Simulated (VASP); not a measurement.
Set up this calculation in VASP 6.6.1, as the native input.

```
Task                   : single point
Functional             : r2SCAN
Potentials or basis    : VASP PAW PBE potentials, release 64 (Ra_sv, S)
Cutoff                 : 520 eV
k mesh                 : 6 × 6 × 6
Occupations            : gaussian, width 0.05 eV
Spin                   : no spin polarisation
Dipole correction      : no
Further INCAR settings : ALGO = Normal; EDIFF = 1e-06; NBANDS = 15
```

The system is RaS.

```
Ra S
1.0
     4.48427    0.00000   -0.02242
    -2.24213    3.88349    0.01121
    -0.02047    0.00000    4.09498
Ra S
1 1
Cartesian
  0.0000 0.0000 0.0000
  2.2319 1.2945 2.0363
```

The input as run:

POSCAR

```
RaS
1.0
    4.4842666602      0.0000000000     -0.0224213333
   -2.2421333301      3.8834888451      0.0112106667
   -0.0204748770      0.0000000000      4.0949753985
Ra S
1 1
Direct
    0.0000000000      0.0000000000      0.0000000000
    0.6666666667      0.3333333333      0.5000000000
```

INCAR.step1

```
SYSTEM = RaS
PREC = Accurate ; ENCUT = 520
ISMEAR = 0 ; SIGMA = 0.05
LREAL = .False. ; LASPH = .True.
NELM = 100 ; NBANDS = 15
GGA = PE ; ALGO = Normal
EDIFF = 1E-4 ; LWAVE = .True.
LCHARG = .False.
```

INCAR.step2

```
SYSTEM = RaS
PREC = Accurate ; ENCUT = 520
EDIFF = 1E-6 ; ISMEAR = 0
SIGMA = 0.05 ; LREAL = .False.
LASPH = .True. ; NELM = 100
ALGO = Normal ; ISIF = 2
LWAVE = .False. ; LCHARG = .True.
METAGGA = R2SCAN ; LMIXTAU = .True.
LELF = .True. ; LVHAR = .True.
NBANDS = 15 ; ISTART = 1
```

KPOINTS

```
regular mesh
0
Gamma
  6 6 6
  0 0 0
```

Potentials or basis: VASP PAW PBE potentials, release 64 (Ra_sv, S).

Command:

```sh
$ cat potpaw_PBE.64/Ra_sv/POTCAR potpaw_PBE.64/S/POTCAR > POTCAR
$ cp INCAR.step1 INCAR
$ mpirun -np 1 vasp_std > vasp.out
$ cp INCAR.step2 INCAR
$ mpirun -np 1 vasp_std > vasp.out
```

Results of the run:

| Item | Value |
| --- | --- |
| Pressure | -0.1 GPa |
| Band gap on the k mesh | 2.44 eV |

Caveat: the PAW data sets were made with another functional, which shifts forces and pressure a little; spin-orbit coupling is left out, which moves the levels of the heavy elements.

Run time: 2 min on 1 thread of Intel(R) Xeon(R) 6975P-C (Granite Rapids) (shared host), peak memory 0.27 GiB.
